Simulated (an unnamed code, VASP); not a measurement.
# One calculation of Ba, two programs

```
CELL_PARAMETERS angstrom
3.64056 0.00000 0.00000
0.00000 3.64056 0.00000
0.00000 0.00000 3.64056
ATOMIC_POSITIONS crystal
Ba 0.00000 0.00000 0.00000
```

Change from the starting cell: volume scaled by 0.78, norm-conserving files.

Alike in both runs: task single point; functional PBE; k mesh 9 × 9 × 9; occupations fermi-dirac, width 0.08 eV; no spin polarisation.

```csv
,VASP,unnamed code
version,VASP 6.6.1,unnamed code
potentials or method,"VASP PAW PBE potentials, release 64 (Ba_sv)",scalar-relativistic
plane-wave cutoff (eV),500,770
valence electrons in the cell,10,10
```

```csv
,VASP,unnamed code,unnamed code less VASP
pressure (GPa),3.1,2.7,-0.43
```

With one functional, cell and mesh, what is left measures potentials, basis and numerics.

Spin-orbit coupling is off throughout.

Time and hardware:

|  | VASP | unnamed code |
| --- | --- | --- |
| wall time | not given | 2.8 s |
| run on | 1 core | 1 thread |
| processor | AMD EPYC 7R13 (Zen 3) | Arm Neoverse V2 |
| launch command | `mpirun -np 1 vasp_std > vasp.out` | `dft run input.yaml --threads 1 --pin off --max-ram 2048MiB --backend cpu --events-out ev --progress --plain --runs-dir out` |

Each run was timed once on a host shared with other jobs, which can slow it. A run may also have computed things that aren't shown. The unnamed code was a development build.
